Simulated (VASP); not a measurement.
# Zn5Ni (P1) in VASP: single point with PBEsol

Aim: the single point of Zn5Ni with PBEsol.

All numbers are computed with VASP 6.6.1; they aren't measurements. Logs are shortened: lines on timing, memory, paths and dates and some standing lists are left out, and cuts for length are marked.

## Step 1: The cell of the first run

The typed cell holds 18 atoms: a = 6.752 Å, b = 6.746 Å, c = 6.927 Å, α = 104.65°, β = 108.59°, γ = 113.40°.

## Step 2: Single point, PBEsol

Input file INCAR:

```
PREC = Accurate
ENCUT = 520
EDIFF = 1E-6
ISMEAR = 0
SIGMA = 0.1
LREAL = Auto
LASPH = T
NELM = 100
ALGO = Fast
ISIF = 2
LWAVE = F
LCHARG = F
GGA = PS
ISYM = 0
NBANDS = 120
```

Input file KPOINTS:

```
Automatic mesh
0
Gamma
  3 3 2
  0 0 0.5
```

Input file POSCAR:

```
Zn5Ni
1.0
    1.8789294321      5.3204216008     -3.7088421426
   -1.9385781547     -5.2956456198     -3.7019699577
   -5.6217846497      1.7320724233      3.6577190396
Zn Ni
15 3
Direct
    0.3705877019      0.4705199872      0.3093636041
    0.1844393138      0.0857635335      0.7007342459
    0.7321599227      0.2217153833      0.4989142110
    0.9607148541      0.6650872569      0.0889032865
    0.5227978210      0.8272349732      0.8957241259
    0.0662624999      0.3761257383      0.8988516585
    0.8378442317      0.9330419814      0.3089796505
    0.4272966260      0.1273134023      0.0882708352
    0.6139885380      0.5122399409      0.6969960325
    0.2757466321      0.7707090571      0.5020618927
    0.5191333776      0.5013050816      1.0213642335
    0.2796626982      0.0967516228      0.3768908784
    0.8991634739      0.2991220681      0.1991019287
    0.0450178035      0.6891979943      0.7365746312
    0.7537308463      0.9087953649      0.6615416425
    0.1772451908      0.3999235280      0.5768534277
    0.6210428859      0.1979374177      0.8205821259
    0.3991171055      0.7988453177      0.1988278816
```

Potentials or basis: VASP PAW PBE potentials, release 64 (Zn, Ni).

Launch:

```console
$ cat potpaw_PBE.64/Zn/POTCAR potpaw_PBE.64/Ni/POTCAR > POTCAR
$ mpirun -np 1 vasp_std > vasp.out
```

OUTCAR:

```text
PREC = Accurate
   ENCUT = 520
   EDIFF = 1E-6
   ISMEAR = 0
   LREAL = Auto
   LASPH = T
   NELM = 100
   ISIF = 2
   GGA = PS
   ISYM = 0

 ion  position               nearest neighbor table
   1  0.371  0.471  0.309-  18 2.48  11 2.52   9 2.54  10 2.55  12 2.55  16 2.62   6 2.65  13 2.67
                             8 2.67  15 2.76
   2  0.184  0.086  0.701-  16 2.49  17 2.51  12 2.53   8 2.53  11 2.55   7 2.55  15 2.56  14 2.57
                            10 2.63   6 2.63
   3  0.732  0.222  0.499-   7 2.54  18 2.54  16 2.56   6 2.56  17 2.59  12 2.59   9 2.63  14 2.64
                             8 2.65  15 2.66  13 2.73
   4  0.961  0.665  0.089-  18 2.50  12 2.54   6 2.54   9 2.56  11 2.56   7 2.62  10 2.67  13 2.68
                            17 2.69  14 2.71
   5  0.523  0.827  0.896-  18 2.52  10 2.54   8 2.55  17 2.55  11 2.56  15 2.60  16 2.60   9 2.62
                             7 2.67  14 2.71  13 2.79
   6  0.066  0.376  0.899-  18 2.54   4 2.54  17 2.56   3 2.56  16 2.59  11 2.59   2 2.63  15 2.64
                             1 2.65  14 2.66  13 2.73
   7  0.838  0.933  0.309-  18 2.50  11 2.54   3 2.54   2 2.55  12 2.56   4 2.62   5 2.67  13 2.68
                            16 2.69  15 2.71
   8  0.427  0.127  0.088-  18 2.48  12 2.52   2 2.53  11 2.55   5 2.55  17 2.62   3 2.65   1 2.67
                            13 2.67  14 2.76
   9  0.614  0.512  0.697-  17 2.49  16 2.51   1 2.54  11 2.54  12 2.55   4 2.56  14 2.56  15 2.57
                             5 2.62   3 2.63
  10  0.276  0.771  0.502-  18 2.52   5 2.54   1 2.55  16 2.55  12 2.55  14 2.60  17 2.60   2 2.63
                             4 2.67  15 2.71  13 2.79
  11  0.519  0.501  0.021-   1 2.52   9 2.54   7 2.54   8 2.55   2 2.55   5 2.56   4 2.56   6 2.59
                            18 2.62  17 2.62  16 2.90
  12  0.280  0.097  0.377-   8 2.52   2 2.53   4 2.54   1 2.55   9 2.55  10 2.55   7 2.56   3 2.59
                            18 2.62  16 2.62  17 2.90
  13  0.899  0.299  0.199-  16 2.41  17 2.41   1 2.67   8 2.67   7 2.68   4 2.68   3 2.73   6 2.73
                            10 2.79   5 2.79
  14  0.045  0.689  0.737-   9 2.56   2 2.57  16 2.60  10 2.60   3 2.64   6 2.66   5 2.71   4 2.71
                             8 2.76  15 2.90  18 3.01
  15  0.754  0.909  0.662-   2 2.56   9 2.57   5 2.60  17 2.60   6 2.64   3 2.66  10 2.71   7 2.71
                             1 2.76  14 2.90  18 3.01
  16  0.177  0.400  0.577-  13 2.41   2 2.49   9 2.51  10 2.55   3 2.56   6 2.59  14 2.60   5 2.60
                             1 2.62  12 2.62   7 2.69  11 2.90
  17  0.621  0.198  0.821-  13 2.41   9 2.49   2 2.51   5 2.55   6 2.56   3 2.59  15 2.60  10 2.60
                             8 2.62  11 2.62   4 2.69  12 2.90
  18  0.399  0.799  0.199-   1 2.48   8 2.48   4 2.50   7 2.50  10 2.52   5 2.52   6 2.54   3 2.54
                            11 2.62  12 2.62  14 3.01  15 3.01

IMPORTANT INFORMATION: All symmetrisations will be switched off!
NOSYMM: (Re-)initialisation of all symmetry stuff for point group C_1.

----------------------------------------------------------------------------------------

                                     Primitive cell

  volume of cell :     246.9751

  direct lattice vectors                    reciprocal lattice vectors
     1.878929432  5.320421601 -3.708842143    -0.052466442  0.112976792 -0.134137976
    -1.938578155 -5.295645620 -3.701969958    -0.104806488 -0.056595653 -0.134283615
    -5.621784650  1.732072423  3.657719040    -0.159274186  0.057275498  0.001473463

  length of vectors
     6.752241988  6.745852753  6.927008452     0.183055947  0.179498070  0.169265827

  position of ions in fractional coordinates (direct lattice)
     0.370587702  0.470519987  0.309363604
     0.184439314  0.085763533  0.700734246
     0.732159923  0.221715383  0.498914211
     0.960714854  0.665087257  0.088903286
     0.522797821  0.827234973  0.895724126
     0.066262500  0.376125738  0.898851658
[... 10 lines left out ...]
     0.621042886  0.197937418  0.820582126
     0.399117105  0.798845318  0.198827882

  ion indices of the primitive-cell ions
   primitive index   ion index
                 1           1
                 2           2
                 3           3
                 4           4
                 5           5
                 6           6
[... 10 lines left out ...]
                17          17
                18          18

----------------------------------------------------------------------------------------

 KPOINTS: Automatic mesh

Automatic generation of k-mesh.
 Grid dimensions read from file:
 generate k-points for:    3    3    2

 Generating k-lattice:

  Cartesian coordinates                     Fractional coordinates (reciprocal lattice)
    -0.017488814  0.037658931 -0.044712659     0.333333333  0.000000000  0.000000000
    -0.034935496 -0.018865218 -0.044761205    -0.000000000  0.333333333  0.000000000
    -0.079637093  0.028637749  0.000736732     0.000000000  0.000000000  0.500000000

  Length of vectors
     0.061018649  0.059832690  0.084632913

  Shift w.r.t. Gamma in fractional coordinates (k-lattice)
     0.000000000  0.000000000  0.500000000

 Subroutine IBZKPT returns following result:
 ===========================================

 Found      9 irreducible k-points:

 Following reciprocal coordinates:
            Coordinates               Weight
  0.000000 -0.000000  0.250000      2.000000
  0.333333  0.000000  0.250000      2.000000
 -0.333333 -0.000000  0.250000      2.000000
  0.000000  0.333333  0.250000      2.000000
  0.333333  0.333333  0.250000      2.000000
 -0.333333  0.333333  0.250000      2.000000
  0.000000 -0.333333  0.250000      2.000000
  0.333333 -0.333333  0.250000      2.000000
 -0.333333 -0.333333  0.250000      2.000000
   k-points           NKPTS =      9   k-points in BZ     NKDIM =      9   number of bands    NBANDS=    120
   number of dos      NEDOS =    301   number of ions     NIONS =     18
   total plane-waves  NPLWV = 135000
   dimension x,y,z NGX =    50 NGY =   50 NGZ =   54
   dimension x,y,z NGXF=   100 NGYF=  100 NGZF=  108
   ions per type =              15   3
   NGX,Y,Z   is equivalent  to a cutoff of  12.31, 12.32, 12.96 a.u.
   NGXF,Y,Z  is equivalent  to a cutoff of  24.62, 24.64, 25.92 a.u.
 SYSTEM =  unknown system
   PREC   = accura    normal or accurate (medium, high low for compatibility)
   ISTART =      0    job   : 0-new  1-cont  2-samecut
   ICHARG =      2    charge: 1-file 2-atom 10-const
   ISPIN  =      1    spin polarized calculation?
   LNONCOLLINEAR =      F non collinear calculations
   LSORBIT =      F    spin-orbit coupling
   LASPH  =      T    aspherical Exc in radial PAW
   ENCUT  =  520.0 eV  38.22 Ry    6.18 a.u.  12.55 12.54 12.88*2*pi/ulx,y,z
   NELM   =    100;   NELMIN=  2; NELMDL= -5     # of ELM steps
   EDIFF  = 0.1E-05   stopping-criterion for ELM
   LREAL  =      T    real-space projection
   EDIFFG = 0.1E-04   stopping-criterion for IOM
   NSW    =      0    number of steps for IOM
   IBRION =     -1    ionic relax: 0-MD 1-quasi-New 2-CG
   NFREE  =      0    steps in history (QN), initial steepest desc. (CG)
   ISIF   =      2    stress and relaxation
   ISYM   =      0    0-nonsym 1-usesym 2-fastsym
   POTIM  = 0.5000    time-step for ionic-motion
   TEBEG  =    0.0;   TEEND  =   0.0 temperature during run
   PSTRESS=    0.0 pullay stress
   NELECT =     210.0000    total number of electrons
   NUPDOWN=      -1.0000    fix difference up-down
   EMIN   =  10.00;   EMAX   =-10.00  energy-range for DOS
   EFERMI =   0.00;   METHOD = LEGACY
   ISMEAR =     0;   SIGMA  =   0.10  broadening in eV -4-tet -1-fermi 0-gaus
   EFERMI_NEDOS =   21; number of points for ismear=-14 and -15
   IALGO  =     68    algorithm
   IMIX   =      4    mixing-type and parameters
     AMIX     =   0.40;   BMIX     =  1.00
     AMIX_MAG =   1.60;   BMIX_MAG =  1.00
  volume/ion in A,a.u.               =      13.72        92.59
  Fermi-wavevector in a.u.,A,eV,Ry     =   1.550947  2.930864 32.727941  2.405436
  Thomas-Fermi vector in A             =   2.655537
   LORBIT       =      0    0 simple, 1 ext, 2 COOP (PROOUT), +10 PAW based schemes
   GGA     = PS    functional components
   LHFCALC =     F    Hartree Fock is set to
   AEXX    =    0.0000 exact exchange contribution
   IVDW    =     0    specifies the selected vdW correction
   LEPSILON=     F    determine dielectric tensor
   LRPA    =     F    only Hartree local field effects (RPA)
 non-spin polarized calculation
 RMM-DIIS sequential band-by-band and
 Gauss-broadening in eV      SIGMA  =   0.10
  energy-cutoff  :      520.00
  volume of cell :      246.98
 maximum number of plane-waves:      6671
 NGX is ok and might be reduce to    50
   NGX = 25   NGY = 25   NGZ = 25

 number of electron     210.0000004 magnetization

 Free energy of the ion-electron system (eV)
  ---------------------------------------------------
  ext. energy  EPLUGINS =         0.00000000
  ---------------------------------------------------
  free energy    TOTEN  =       -43.88701486 eV

  energy without entropy =      -43.86589759  energy(sigma->0) =      -43.87645623

 E-fermi :   3.8877     XC(G=0): -12.1482

 val. band max:        3.8737172179   @ k =   0.0000   0.3333   0.2500
 cond. band min:       4.0201440849   @ k =  -0.3333  -0.3333   0.2500
 fundamental gap:      0.1464268669
 Fermi energy:         3.8876656920

 k-point     1 :       0.0000   -0.0000    0.2500
  band No.  band energies     occupation
      1      -6.4777      2.00000
      2      -4.7829      2.00000
      3      -4.6388      2.00000
      4      -4.5110      2.00000
      5      -4.5074      2.00000
      6      -4.4736      2.00000
[... 109 lines left out ...]
    116       8.1811      0.00000
    117       8.7196      0.00000

 k-point     2 :       0.3333    0.0000    0.2500
  band No.  band energies     occupation
      1      -5.6915      2.00000
      2      -5.0973      2.00000
      3      -5.0501      2.00000
      4      -4.6110      2.00000
      5      -4.5088      2.00000
      6      -4.4880      2.00000
[... 833 lines left out ...]
  band No.  band energies     occupation
      1      -5.6361      2.00000
      2      -4.9445      2.00000
      3      -4.8323      2.00000
      4      -4.6466      2.00000
      5      -4.6072      2.00000
      6      -4.5695      2.00000
[... 109 lines left out ...]
    116       7.0546      0.00000
    117       7.1271      0.00000
 [bands above 117 left out]

------------------------ aborting loop because EDIFF is reached ----------------------------------------

  FORCE on cell =-STRESS in cart. coord.  units (eV):
  Direction    XX          YY          ZZ          XY          YZ          ZX
  --------------------------------------------------------------------------------------
  -------------------------------------------------------------------------------------
  Total        0.9420931      0.9016206      0.8331770     -0.0233492     -0.0321824      0.0144936
  in kB        6.1115489      5.8489952      5.4049878     -0.1514711     -0.2087739      0.0940232
  external PRESSURE =       5.7885106 kB  Pullay stress =       0.0000000 kB

 VOLUME and BASIS-vectors are now :
 -----------------------------------------------------------------------------
  energy-cutoff  :      520.00
  volume of cell :      246.98
      direct lattice vectors                 reciprocal lattice vectors
     1.878929432  5.320421601 -3.708842143    -0.052466442  0.112976792 -0.134137976
    -1.938578155 -5.295645620 -3.701969958    -0.104806488 -0.056595653 -0.134283615
    -5.621784650  1.732072423  3.657719040    -0.159274186  0.057275498  0.001473463

 POSITION                                       TOTAL-FORCE (eV/Angst)
 -----------------------------------------------------------------------------------
     -1.95501      0.01582     -1.98474         0.005205      0.014406      0.006923
     -3.75909      1.74084      1.56154        -0.003794     -0.004774      0.016593
     -1.85892      3.58543     -1.71136        -0.002084     -0.005335     -0.005027
      0.01600      1.74333     -5.70009         0.003822     -0.012403     -0.000292
     -5.65693     -0.04778     -1.72507        -0.010593      0.009392     -0.008530
     -5.65780     -0.08241      1.64958         0.002256      0.003742      0.004590
[... 10 lines left out ...]
     -3.82996      3.67731     -0.03465         0.013107     -0.001308      0.000088
     -1.91648     -1.76255     -3.71031         0.000043     -0.001861     -0.006872
 -----------------------------------------------------------------------------------
    total drift:                                0.003091     -0.000215     -0.001921

  FREE ENERGIE OF THE ION-ELECTRON SYSTEM (eV)
  ---------------------------------------------------
  free  energy   TOTEN  =       -43.8870148648 eV

  energy  without entropy=      -43.8658975920  energy(sigma->0) =      -43.87645623
```

Run time: 6.6 min. Hardware: 1 thread of Intel Xeon Platinum 8488C (Sapphire Rapids), shared host; peak memory 0.43 GiB.

Results:

```yaml
Free_energy: -43.8870 eV
Pressure: 0.6 GPa
Largest_force: 0.032 eV/Å
Band_gap_on_the_k_mesh: zero (bands 105 and 106 overlap by 0.67 eV)
```

Forces on the atoms (eV/Å):
```
Zn   0.005  0.014  0.007
Zn  -0.004 -0.005  0.017
Zn  -0.002 -0.005 -0.005
Zn   0.004 -0.012  0.000
Zn  -0.011  0.009 -0.009
Zn   0.002  0.004  0.005
Zn   0.000  0.011  0.003
Zn  -0.003 -0.001 -0.005
Zn  -0.001  0.006 -0.017
Zn   0.005 -0.011  0.010
Zn   0.006  0.005  0.002
Zn   0.002 -0.009 -0.006
Zn   0.011 -0.011  0.001
Zn  -0.003 -0.006  0.002
Zn   0.005  0.004 -0.001
Ni  -0.029  0.011  0.003
Ni   0.013 -0.001  0.000
Ni   0.000 -0.002 -0.007
```

Caveat: the k points lie up to 0.49 Å⁻¹ apart, too coarse for converged energies and pressures of a metal; the PAW data sets were made with another functional, which shifts forces and pressure a little.
